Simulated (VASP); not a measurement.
Runs of VASP 6.6.1 on Mg2Zn3O. The structure is that of space group P6/mmm (No. 191), or close to it. The cells are those of the table. 

```tsv
cell	k mesh	gap on the mesh (eV)	pressure (GPa)
a = 4.934, b = 4.934, c = 5.348 Å, angles 90.0, 90.0, 120.0°, 6 atoms	4 × 4 × 3	none	(a)
a = 4.417, b = 4.417, c = 5.777 Å, angles 90.0, 90.0, 120.0°, 6 atoms	5 × 5 × 2	none	0.1
a = 4.884, b = 4.884, c = 5.181 Å, angles 90.0, 90.0, 120.0°, 6 atoms	4 × 4 × 5	none	0.1
a = 5.097, b = 5.097, c = 6.684 Å, angles 90.0, 90.0, 120.0°, 6 atoms	4 × 4 × 3	none	-0.1
```

Alike in all rows: task single point; level PBE; potentials or basis VASP PAW PBE potentials, release 64 (Mg, Zn, O); no spin polarisation; cutoff (eV) 600; smearing gaussian 0.2 eV.

Problem. Estimate the missing entries.

Solution. (a) 0.0.

Caveats: some runs use coarse meshes.

A gap of «none» marks levels without a gap at the run's occupations.

Time and hardware: 4 timed runs behind this (PBE single point; inputs of 6 atoms) took 22 to 35 s of wall time each, on one MPI rank of Intel Xeon 6975P-C (Granite Rapids). Launch command: `mpirun -np 1 vasp_std > vasp.out`. The hosts were shared with other jobs, which can slow a run.
